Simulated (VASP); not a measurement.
B5W: single point with PBE

B5W:

```
B W
1.0
     0.00000    2.83887    2.83887
     2.83887    0.00000    2.83887
     2.83887    2.83887    0.00000
B W
5 1
Direct
  0.37901 0.37901 0.86298
  0.37901 0.86298 0.37901
  0.86298 0.37901 0.37901
  0.37901 0.37901 0.37901
  0.75000 0.75000 0.75000
  0.00000 0.00000 0.00000
```

The cell was generated, and may not be a known phase.

```json
{
 "Program": "VASP 6.6.1",
 "Task": "single point",
 "Functional": "PBE",
 "Potentials or basis": "VASP PAW PBE potentials, release 64 (B, W_sv)",
 "Cutoff": "500 eV",
 "k mesh": "12 × 12 × 12",
 "Occupations": "gaussian, width 0.1 eV",
 "Spin": "no spin polarisation"
}
```

```yaml
Pressure: 0.3 GPa
Band_gap_on_the_k_mesh: zero (an odd number of electrons rules out a gap without spin polarisation)
```

Forces in eV/Å, atoms in the order of the input:
```
B   -0.001 -0.001  0.001
B   -0.001  0.001 -0.001
B    0.001 -0.001 -0.001
B    0.001  0.001  0.001
B    0.000  0.000  0.000
W    0.000  0.000  0.000
```

Levels at points of the mesh, in eV from the Fermi level:
| k point | band 13 | band 14 | band 15 | band 16 | band 17 | band 18 |
| --- | --- | --- | --- | --- | --- | --- |
| (0.00, 0.00, 0.00) | -3.84 | -3.84 | -3.76 | 1.52 | 1.52 | 1.52 |
| (0.50, 0.00, 0.00) | -3.21 | -3.21 | 0.86 | 2.23 | 2.23 | 3.00 |
| (0.50, 0.50, 0.00) | -2.42 | -1.38 | 0.38 | 1.24 | 2.12 | 2.12 |

Run time: 2 min on 1 thread of Intel Xeon 8481C, with other jobs on the host, peak memory 0.21 GiB.

Caveat: spin-orbit coupling is left out, which moves the levels of the heavy elements; an odd number of electrons without spin polarisation forces a metal; a magnetic or distorted state may lie lower.
